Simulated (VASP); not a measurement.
Wanted: the native input for a VASP 6.6.1 run.

```
Task                   : single point
Functional             : PBE
Dispersion             : D3(BJ)
Potentials or basis    : VASP PAW PBE potentials, release 64 (Al, P)
Cutoff                 : 400 eV
k mesh                 : 9 × 9 × 1
Occupations            : gaussian, width 0.02 eV
Spin                   : no spin polarisation
Dipole correction      : yes
Further INCAR settings : ALGO = Normal; EDIFF = 1e-06; NBANDS = 11; NELMDL = -8
```

The structure of AlP lies in POSCAR:

```
AlP
1.0
    3.9970000000      0.0000000000      0.0000000000
   -1.9985000000      3.4615035389      0.0000000000
    0.0000000000      0.0000000000     28.0000000000
Al P
1 1
Direct
    0.3333333333      0.6666666667      0.5178571429
    0.6666666667      0.3333333333      0.4821428571
```

The input as run:

INCAR

```
SYSTEM = AlP
ALGO = Normal ; DIPOL = 0.5 0.5 0.500
EDIFF = 1E-6 ; ENCUT = 400
GGA = PE ; GGA_COMPAT = .False.
IDIPOL = 3 ; ISIF = 2
ISMEAR = 0 ; IVDW = 12
LASPH = .True. ; LCHARG = .False.
LDIPOL = .True. ; LREAL = .False.
LWAVE = .False. ; NBANDS = 11
NELM = 120 ; NELMDL = -8
PREC = Accurate ; SIGMA = 0.02
```

KPOINTS

```
k-points
0
Gamma
  9 9 1
  0 0 0
```

Potentials or basis: VASP PAW PBE potentials, release 64 (Al, P).

Run with:

```console
$ cat potpaw_PBE.64/Al/POTCAR potpaw_PBE.64/P/POTCAR > POTCAR
$ mpirun -np 1 vasp_std > vasp.out
```

Results of the run:

```json
{
 "Largest force": "2.477 eV/Å",
 "Band gap on the k mesh": "0.94 eV (least direct gap 1.20 eV)",
 "Dispersion energy per atom": "-0.118 eV"
}
```

Run time: 75 s on 1 thread of Intel Xeon 8481C, on a shared host, peak memory 0.4 GiB.
